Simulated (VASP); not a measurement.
Input of a VASP 6.6.1 run:

File INCAR:

```
SYSTEM = TiSi16
PREC = Accurate
ENCUT = 520
EDIFF = 1E-6
ISMEAR = 0
SIGMA = 0.02
LREAL = Auto
LASPH = .True.
NELM = 80
ALGO = Normal
ISIF = 2
LWAVE = .False.
LCHARG = .False.
GGA = PS
NBANDS = 52
```

KPOINTS

```
regular mesh
0
Gamma
  2 2 2
  0 0 0
```

POSCAR

```
TiSi16
1.0
    0.0000000000      5.4300000000      5.4300000000
    5.4300000000      0.0000000000      5.4300000000
    5.4300000000      5.4300000000      0.0000000000
Si Ti
16 1
Direct
   -0.0150987367      0.0027313401      0.0075030497
    0.1198790886      0.1263276592      0.1297834090
    0.0027846031     -0.0068815225      0.5030013592
    0.1233665169      0.1258936474      0.6239787267
    0.0007852202      0.5002897259     -0.0021095303
    0.1196479044      0.6224476630      0.1309631313
    0.0038381514      0.4996967079      0.5036302944
    0.1275250507      0.6225909050      0.6274028506
    0.5022220900      0.0043298029      0.0026415649
    0.6213701832      0.1278002796      0.1225851139
    0.5072858261      0.0022047760      0.4858774944
    0.6295914492      0.1262623576      0.6204462973
    0.5023817575      0.4899825263      0.0021903437
    0.6270198364      0.6225282122      0.1271022237
    0.4980018977      0.5002078092      0.5008745190
    0.6312616701      0.6220107432      0.6198764351
    0.3732640911      0.8757939671      0.8738777173
```

Potentials or basis: VASP PAW PBE potentials, release 64 (Si, Ti_sv).

The run is started by

```console
$ cat potpaw_PBE.64/Si/POTCAR potpaw_PBE.64/Ti_sv/POTCAR > POTCAR
$ mpirun -np 1 vasp_std > vasp.out
```

**Question.** Predict the band gap on the k mesh.

**Answer.** Zero (bands 38 and 39 overlap by 0.38 eV).

**Question.** Estimate the pressure.

**Answer.** 2.1 GPa.

**Question.** What does it give for the largest force?

**Answer.** 0.006 eV/Å.

Forces on the atoms (eV/Å):
```
Si   0.001 -0.001 -0.001
Si   0.000  0.000 -0.002
Si  -0.002  0.001 -0.003
Si  -0.003  0.005  0.001
Si  -0.001 -0.001  0.001
Si   0.000  0.000  0.005
Si   0.004  0.001  0.002
Si   0.000  0.001  0.001
Si   0.001  0.002  0.003
Si  -0.003  0.000  0.000
Si   0.002 -0.003  0.004
Si  -0.002  0.000 -0.001
Si   0.000  0.001 -0.004
Si   0.001 -0.004 -0.002
Si   0.002  0.000 -0.002
Si   0.003 -0.002 -0.002
Ti  -0.003 -0.001  0.001
```

Caveat: the k points lie up to 0.50 Å⁻¹ apart; the PAW data sets were made with another functional, which shifts forces and pressure a little.

Time and hardware: the PBEsol single point behind this (17 atoms in its input) needed 5.6 min on one MPI rank of Intel Xeon Platinum 8259CL (Skylake/Cascade Lake). The host was shared, so the time is rough.
